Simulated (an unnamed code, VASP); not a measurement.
**Two plane-wave programs on SiGe3Ru**

File INCAR:

```
SYSTEM = SiGe3Ru
PREC = Accurate
ENCUT = 600
EDIFF = 1E-7
ISMEAR = 0
SIGMA = 0.1
LREAL = .FALSE.
LASPH = .TRUE.
NELM = 80
ALGO = Normal
ISIF = 3
LWAVE = .FALSE.
LCHARG = .FALSE.
GGA = PE
IBRION = 2
NSW = 90
EDIFFG = -0.04
```

The input KPOINTS:

```
Automatic mesh
0
G
  4 4 4
  0 0 0
```

Contents of POSCAR:

```
SiGe3Ru
1.0
    4.0045023600      0.0000000000      0.0000000000
    0.0000000000      4.0045023600      0.0000000000
    0.0000000000      0.0000000000      5.0730379200
Si Ge Ru
1 3 1
Direct
    0.0000000000      0.0000000000      0.0000000000
    0.0000000000      0.5000000000      0.5000000000
    0.5000000000      0.0000000000      0.5000000000
    0.5000000000      0.5000000000      0.1076000000
    0.5000000000      0.5000000000      0.6650000200
```

Input for the unnamed code:

```yaml
crystal:
  lattice:
    - [4.00450236, 0.0, 0.0]
    - [0.0, 4.00450236, 0.0]
    - [0.0, 0.0, 5.07303792]
  atoms:
    - { symbol: Si, position: [0.0, 0.0, 0.0] }
    - { symbol: Ge, position: [0.0, 0.5, 0.5] }
    - { symbol: Ge, position: [0.5, 0.0, 0.5] }
    - { symbol: Ge, position: [0.5, 0.5, 0.1076] }
    - { symbol: Ru, position: [0.5, 0.5, 0.66500002] }
basis:
  ecutwfc: 420
kpoints:
  mp_grid: { grid: [4, 4, 4] }
hamiltonian:
  xc: pbe
scf:
  occupations: { method: gaussian, width: 0.1 }
  lower_state_search: "off"
output:
  forces: true
  stress: true
  eigenvalues: true
relax:
  adjacent_minimum: "off"
  f_tol: 0.04
  max_steps: 70
  cell: { stress_tol: 0.4 }
```

Change from the starting cell: species swapped into the PrBPt3 type (P4mm, No. 99).

Alike in both runs: task relaxation of cell and atoms; functional PBE; k mesh 4 × 4 × 4; occupations gaussian, width 0.1 eV; no spin polarisation.

|  | VASP | unnamed code |
| --- | --- | --- |
| version | VASP 6.6.1 | unnamed code |
| potentials or method | VASP PAW PBE potentials, release 64 (Si, Ge_d, Ru_pv) | scalar-relativistic, plane waves, PAW |
| plane-wave cutoff (eV) | 600 | 420 |
| valence electrons in the cell | 60 | 62 |

|  | VASP | unnamed code | unnamed code less VASP |
| --- | --- | --- | --- |
| gap on the k mesh at the Fermi level, each at its own relaxed structure (eV) | none | none | - |
| relaxed volume (Å³/atom) | 19.91 | 19.82 | -0.089 |
| relaxed length of the cell vector where the two differ most in proportion (Å) | 5.744 | 5.711 | -0.0325 |

A gap of «none» marks a metal or a gap that the smearing closes. VASP's potentials hold 60 valence electrons a cell and the unnamed code's 62, so a difference there can come from the potentials and not from the codes.

The k mesh is coarse, so the values compare programs but aren't converged. Noted on VASP's run: the volume moved by over 15 %.

How long it took:

- unnamed code: 167 s of wall time on 1 thread of an Intel Xeon at 2.5 GHz (Skylake/Cascade Lake), started by `dft run input.yaml --threads 1 --pin off --max-ram 2560MiB --backend cpu --events-out ev --progress --plain --runs-dir out`.

Each run was timed once on a shared host, so it is rough. The unnamed code's time covers its whole relaxation, of 13 steps. The unnamed code was a development build. These times show the scale of the cost.
